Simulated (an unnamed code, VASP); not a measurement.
**Two plane-wave programs on Fe**

```
CELL_PARAMETERS angstrom
0.00000 1.82100 1.82100
1.82100 0.00000 1.82100
3.64200 3.64200 0.00000
ATOMIC_POSITIONS crystal
Fe 0.00000 0.00000 0.00000
Fe 0.00000 0.00000 0.50000
```

Alike in both runs: task single point; functional r2SCAN; k mesh 14 × 14 × 7; occupations fermi-dirac, width 0.05 eV; collinear spin.

|  | VASP | unnamed code |
| --- | --- | --- |
| version | VASP 6.6.1 | unnamed code |
| potentials or method | VASP PAW PBE potentials, release 64 (Fe) | PAW, plane waves, scalar-relativistic |
| plane-wave cutoff (eV) | 660 | 500 |
| valence electrons in the cell | 16 | 32 |

```csv
,VASP,unnamed code,unnamed code less VASP
pressure (GPa),-4.6,-4.5,+0.09
"traceless stress, the component that is largest in VASP (GPa)",5.36,5.41,+0.050
net moment per atom (μB),0.00,0.00,0.000
size of the moment on the site where the two differ most (μB),2.71,2.71,+0.002
```

VASP's potentials were made for PBE, not for r2SCAN. Site moments also hang on the region over which each program counts them. VASP's potentials hold 16 valence electrons a cell and the unnamed code's 32, so a difference there can come from the potentials and not from the codes. The unnamed code's warnings: stability check not made.
